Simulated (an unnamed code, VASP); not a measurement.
**CaB2: VASP beside the unnamed code**

```
CELL_PARAMETERS angstrom
4.27309 0.00000 0.00000
0.00000 4.27309 0.00000
0.00000 0.00000 4.27309
ATOMIC_POSITIONS crystal
Ca 0.00000 0.00000 0.00000
Ca 0.50000 0.50000 0.50000
B 0.25000 0.25000 0.25000
B 0.25000 0.75000 0.75000
B 0.75000 0.75000 0.25000
B 0.75000 0.25000 0.75000
```

Alike in both runs: task relaxation of cell and atoms; functional PBE; k mesh 4 × 4 × 4; occupations gaussian, width 0.1 eV; no spin polarisation.

```csv
,VASP,unnamed code
version,VASP 6.6.1,unnamed code
potentials or method,"VASP PAW PBE potentials, release 64 (Ca_sv, B_h)","scalar-relativistic, plane waves, PAW"
plane-wave cutoff (eV),1230,420
valence electrons in the cell,32,32
```

The unnamed code gave:

- gap on the k mesh at the Fermi level, each at its own relaxed structure (eV): none
- relaxed volume (Å³/atom): 34.55
- relaxed length of the cell vector where the two differ most in proportion (Å): 5.918

Task: Which values does VASP return?

Result: gap on the k mesh at the Fermi level, each at its own relaxed structure (eV): none; relaxed volume (Å³/atom): 33.69; relaxed length of the cell vector where the two differ most in proportion (Å): 5.869.

A gap of «none» marks a metal or a gap that the smearing closes.

The k mesh is coarse, so the values compare programs but aren't converged. Noted on VASP's run: the volume moved by over 15 %.

Cost of the runs:

|  | VASP | unnamed code |
| --- | --- | --- |
| wall time | not given | 22 s |
| run on | 1 core | 1 thread |
| processor | Intel Xeon 6975P-C (Granite Rapids) | Arm Neoverse V1 |
| launch command | `mpirun -np 1 vasp_std > vasp.out` | `dft run input.yaml --threads 1 --pin off --max-ram 2560MiB --backend cpu --events-out ev --progress --plain --runs-dir out` |

Each time is that of a single run on a host shared with other jobs, which can slow it. The unnamed code's time covers its whole relaxation, of 11 steps. The unnamed code was a development build. These times show the scale of the cost.
